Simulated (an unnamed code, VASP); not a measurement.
## One calculation of CdTeSe4, two programs

```
Cd Te Se
1.0
     5.65276    0.00000    0.00000
    -2.82638    4.89543    0.00000
     0.00000    0.00000    4.24038
Cd Te Se
1 1 4
Direct
  0.00000 0.00000 0.00000
  0.00000 0.00000 0.50000
  0.33333 0.66667 0.00000
  0.66667 0.33333 0.00000
  0.33333 0.66667 0.50000
  0.66667 0.33333 0.50000
```

Alike in both runs: task relaxation of cell and atoms; functional PBE; k mesh 6 × 6 × 4; occupations gaussian, width 0.1 eV; no spin polarisation.

|  | VASP | unnamed code |
| --- | --- | --- |
| version | VASP 6.6.1 | unnamed code |
| potentials or method | VASP PAW PBE potentials, release 64 (Cd, Te, Se), cutoff 600 eV | scalar-relativistic, plane waves, PAW |
| valence electrons in the cell | 42 | 100 |

The unnamed code gave:

| Quantity | Value |
| --- | --- |
| gap on the k mesh at the Fermi level, each at its own relaxed structure (eV) | none |
| relaxed volume (Å³/atom) | 23.83 |
| relaxed cell length with the largest relative difference (Å) | 5.572 |

Q: Estimate VASP's values.

A: gap on the k mesh at the Fermi level, each at its own relaxed structure (eV): none; relaxed volume (Å³/atom): 23.84; relaxed cell length with the largest relative difference (Å): 5.564.

A gap of «none» marks a metal or a gap that the smearing closes. VASP's potentials hold 42 valence electrons a cell and the unnamed code's 100, so a difference there can come from the potentials and not from the codes.

The k mesh is coarse, so the values compare programs but aren't converged. Neither program's run includes spin-orbit coupling. Noted on VASP's run: the volume moved by over 15 %.

How long it took:

- unnamed code: 175 s of wall time on 1 thread of an Intel Xeon at 2.7 GHz, started by `dft run input.yaml --threads 1 --pin off --max-ram 2560MiB --backend cpu --events-out ev --progress --plain --runs-dir out`.

Each time is that of a single run on a host shared with other jobs, which can slow it. The unnamed code's time covers its whole relaxation, of 13 steps. The unnamed code was a development build.
